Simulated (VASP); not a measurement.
**TiCoC4N4: single point with PBE**

TiCoC4N4:

```xyz
10
Lattice="5.7052 0.0000 0.0000 0.0000 5.7052 0.0000 0.0000 0.0000 5.7052" Properties=species:S:1:pos:R:3 pbc="T T T"
Ti    2.8526    2.8526    2.8526
Co    0.0000    0.0000    0.0000
C     1.0481    1.0481    1.0481
C     1.0481    4.6571    4.6571
C     4.6571    1.0481    4.6571
C     4.6571    4.6571    1.0481
N     1.7396    1.7396    1.7396
N     1.7396    3.9656    3.9656
N     3.9656    1.7396    3.9656
N     3.9656    3.9656    1.7396
```

```yaml
Program: VASP 6.6.1
Task: single point
Functional: PBE
Potentials_or_basis: VASP PAW PBE potentials, release 64 (Ti_sv, Co, C, N)
Cutoff: 520 eV
k_mesh: 4 × 4 × 4
Occupations: gaussian, width 0.1 eV
Spin: collinear spin, ferrimagnetic start
Starting_moments: "[1.0, -3.0, 0.0, 0.0, 0.0, 0.0, 0.0, 0.0, 0.0, 0.0] μB"
Dipole_correction: no
Further_INCAR_settings: ALGO = Normal; EDIFF = 1e-07; NBANDS = 44
```

- Pressure: 0.1 GPa
- Largest force: 0.225 eV/Å
- Band gap on the k mesh: zero (filled and empty bands overlap)
- Net moment: -1.00 μB per cell
- Site moments: Ti +0.23; Co -0.99; C +0.01; N -0.04 μB
- Valence electrons inside the program's atomic spheres: Ti 10.32; Co 8.80; C 2.52; N 3.92

Forces in eV/Å, atoms in the order of the input:
```
Ti   0.000  0.000  0.000
Co   0.000  0.000  0.000
C   -0.130 -0.130 -0.130
C   -0.130  0.130  0.130
C    0.130 -0.130  0.130
C    0.130  0.130 -0.130
N    0.125  0.125  0.125
N    0.125 -0.125 -0.125
N   -0.125  0.125 -0.125
N   -0.125 -0.125  0.125
```

Levels at points of the mesh, in eV from the Fermi level:
Spin up:
```
           k point  band 24  band 25  band 26  band 27  band 28  band 29  band 30  band 31  band 32  band 33
(0.00, 0.00, 0.00)    -3.71    -1.56    -1.56    -0.14    -0.14    -0.14     0.92     0.92     1.87     1.87
(0.50, 0.00, 0.00)    -3.88    -1.37    -1.10    -0.57     0.00     0.00     0.69     1.38     1.99     2.12
(0.50, 0.50, 0.00)    -3.85    -1.34    -1.10    -0.48     0.15     0.15     0.67     1.38     1.96     2.07
(0.50, 0.50, 0.50)    -3.55    -1.56    -1.56     0.10     0.10     0.10     0.98     0.98     1.96     1.96
```
Spin down:
| k point | band 27 | band 28 | band 29 | band 30 | band 31 | band 32 |
| --- | --- | --- | --- | --- | --- | --- |
| (0.00, 0.00, 0.00) | -0.74 | -0.74 | -0.74 | 1.07 | 1.07 | 1.74 |
| (0.50, 0.00, 0.00) | -0.98 | -0.66 | -0.66 | 0.97 | 1.26 | 2.01 |
| (0.50, 0.50, 0.00) | -0.91 | -0.56 | -0.56 | 0.94 | 1.26 | 1.98 |
| (0.50, 0.50, 0.50) | -0.59 | -0.59 | -0.59 | 1.13 | 1.13 | 1.93 |

It took 2.7 min on 1 thread of Intel(R) Xeon(R) Platinum 8488C (Sapphire Rapids), with other jobs on the host, peak memory 0.39 GiB.

Caveat: a cell with one magnetic atom can't hold antiferromagnetic order, which such compounds often take. With open d or f shells a metallic result of PBE can be an artefact of self-interaction; +U or a hybrid may open a gap.
